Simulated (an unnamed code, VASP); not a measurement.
**TiS2: VASP beside the unnamed code**

Contents of INCAR:

```
SYSTEM = TiS2
  ALGO = Normal
  EDIFF = 1E-6
  ENCUT = 500
  GGA = PE
  GGA_COMPAT = .FALSE.
  ISIF = 2
  ISMEAR = 0
  IVDW = 12
  LASPH = .TRUE.
  LCHARG = .FALSE.
  LREAL = .FALSE.
  LWAVE = .FALSE.
  NBANDS = 46
  NELM = 120
  PREC = Accurate
  SIGMA = 0.15
```

The input KPOINTS:

```
k-points
0
G
  13 13 3
  0 0 0
```

File POSCAR:

```
TiS2
1.0
   -3.3590627870      0.0000000000      0.0000000000
   -1.6795313935     -2.9090337065      0.0000000000
    0.0000000000      0.0000000000     17.0442886415
Ti S
3 6
Direct
    0.3333333333      0.3333333333      0.4853323301
    0.3333333333      0.3333333333      0.8089179875
    0.3333333333      0.3333333333      0.1617466726
    0.6666666667      0.6666666667      0.5691662605
    0.6666666667      0.6666666667      0.8927477177
    0.6666666667      0.6666666667      0.2455808411
    0.0000000000      0.0000000000      0.7250838191
    0.0000000000      0.0000000000      0.0779169424
    0.0000000000      0.0000000000      0.4014983996
```

Input for the unnamed code:

```yaml
crystal:
  lattice:
    - [-3.359062787, 0.0, 0.0]
    - [-1.6795313935, -2.9090337065, 0.0]
    - [0.0, 0.0, 17.0442886415]
  atoms:
    - { symbol: Ti, position: [0.3333333333, 0.3333333333, 0.4853323301] }
    - { symbol: Ti, position: [0.3333333333, 0.3333333333, 0.8089179875] }
    - { symbol: Ti, position: [0.3333333333, 0.3333333333, 0.1617466726] }
    - { symbol: S, position: [0.6666666667, 0.6666666667, 0.5691662605] }
    - { symbol: S, position: [0.6666666667, 0.6666666667, 0.8927477177] }
    - { symbol: S, position: [0.6666666667, 0.6666666667, 0.2455808411] }
    - { symbol: S, position: [0.0, 0.0, 0.7250838191] }
    - { symbol: S, position: [0.0, 0.0, 0.0779169424] }
    - { symbol: S, position: [0.0, 0.0, 0.4014983996] }
basis:
  ecutwfc: 420
kpoints:
  mp_grid: { grid: [13, 13, 3] }
hamiltonian:
  xc: pbe
  dispersion: d3bj
scf:
  occupations: { method: gaussian, width: 0.15 }
output:
  forces: true
  stress: true
  eigenvalues: true
```

Alike in both runs: task single point; functional PBE; dispersion D3(BJ); k mesh 13 × 13 × 3; occupations gaussian, width 0.15 eV; no spin polarisation.

|  | VASP | unnamed code |
| --- | --- | --- |
| version | VASP 6.6.1 | unnamed code |
| potentials or method | VASP PAW PBE potentials, release 64 (Ti_sv, S) | scalar-relativistic, plane waves, PAW |
| plane-wave cutoff (eV) | 500 | 420 |
| valence electrons in the cell | 72 | 72 |

The unnamed code gave:

```
gap on the k mesh at the Fermi level (eV)                     : none
pressure (GPa)                                                : -0.1
traceless stress, the component that is largest in VASP (GPa) : -0.27
rms of the force components (eV/Å)                            : 0.042
```

Which values does VASP return?

gap on the k mesh at the Fermi level (eV): none; pressure (GPa): -0.2; traceless stress, the component that is largest in VASP (GPa): -0.22; rms of the force components (eV/Å): 0.043.

Atom by atom the forces differ by 0.002 eV/Å (rms over components). A gap of «none» marks a metal or a gap that the smearing closes.

Cost of the runs:

|  | VASP | unnamed code |
| --- | --- | --- |
| wall time | not given | 8 s |
| run on | 1 core | 2 threads |
| processor | virtual AMD Turin | Intel Xeon 6975P-C (Granite Rapids) |
| launch command | `mpirun -np 1 vasp_std > vasp.out` | `dft run input.yaml --threads 2 --pin off --max-ram 5120MiB --backend cpu --events-out ev --progress --plain --runs-dir out` |

Each run was timed once on a host shared with other jobs, which can slow it. A run may also have computed things that aren't shown. The unnamed code was a development build.
